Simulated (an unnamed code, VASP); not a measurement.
This is a calculation of TiS2 for the unnamed code.

input.yaml

```yaml
crystal:
  lattice:
    - [3.434596685, 0.0, 0.0]
    - [-1.7172983425, 2.974447981, 0.0]
    - [0.0, 0.0, 5.7327163309]
  atoms:
    - { symbol: Ti, position: [0.0, 0.0, 0.0] }
    - { symbol: S, position: [0.6666666667, 0.3333333333, 0.75] }
    - { symbol: S, position: [0.3333333333, 0.6666666667, 0.25] }
kpoints:
  mp_grid: { grid: [9, 9, 5] }
scf:
  occupations: { method: fermi_dirac, width: 0.05 }
hamiltonian:
  xc: lda
  pseudopotentials: { kind: all_electron, lapw: { basis_error: 0.002 } }
output:
  forces: true
  stress: true
  eigenvalues: true
```

Potentials or basis: all-electron LAPW, scalar-relativistic.

Launch:

```bash
$ dft run input.yaml --threads 2 --pin off --max-ram 6144MiB --backend cpu --events-out ev --progress --plain --runs-dir out
```

**Question.** Set up the same calculation for VASP 6.6.1. Potentials there: VASP PAW LDA potentials, release 64 (Ti_sv, S).

**Answer.** As run (the cutoff follows the program's own potentials):

File INCAR:

```
SYSTEM = TiS2
PREC = Accurate
ENCUT = 500
EDIFF = 1E-6
ISMEAR = -1
SIGMA = 0.05
LREAL = .False.
LASPH = .True.
NELM = 120
ALGO = Normal
ISIF = 2
LWAVE = .False.
LCHARG = .False.
GGA = CA
NBANDS = 19
GGA_COMPAT = .False.
```

KPOINTS

```
Automatic mesh
0
Gamma
  9 9 5
  0 0 0
```

The input POSCAR:

```
TiS2
1.0
    3.4345966850      0.0000000000      0.0000000000
   -1.7172983425      2.9744479810      0.0000000000
    0.0000000000      0.0000000000      5.7327163309
Ti S
1 2
Direct
    0.0000000000      0.0000000000      0.0000000000
    0.6666666667      0.3333333333      0.7500000000
    0.3333333333      0.6666666667      0.2500000000
```

Potentials or basis: VASP PAW LDA potentials, release 64 (Ti_sv, S).

The run is started by

```bash
$ cat potpaw_LDA.64/Ti_sv/POTCAR potpaw_LDA.64/S/POTCAR > POTCAR
$ mpirun -np 1 vasp_std > vasp.out
```

Both were run:

|  | VASP | unnamed code | unnamed code less VASP |
| --- | --- | --- | --- |
| gap on the k mesh at the Fermi level (eV) | none | none | - |
| pressure (GPa) | -7.9 | -7.9 | -0.04 |
| traceless stress, the component that is largest in VASP (GPa) | 1.04 | 1.00 | -0.041 |
| rms of the force components (eV/Å) | 0.291 | 0.298 | +0.0070 |

LDA's correlation is that of Perdew and Zunger in VASP and of Perdew and Wang (1992) in the unnamed code. Atom by atom the forces differ by 0.007 eV/Å (rms over components). A gap of «none» marks a metal or a gap that the smearing closes. The unnamed code ran all-electron here, and VASP with PAW potentials.

How long it took:

- unnamed code: 7.9 s of wall time on 2 threads of an AMD EPYC 7R43 (Zen 3), started by `dft run input.yaml --threads 2 --pin off --max-ram 8192MiB --backend cpu --events-out ev --progress --plain --runs-dir out`.

Each time is that of a single run on a shared host, so it is rough. A time includes anything else that the run computed. The unnamed code was a development build.
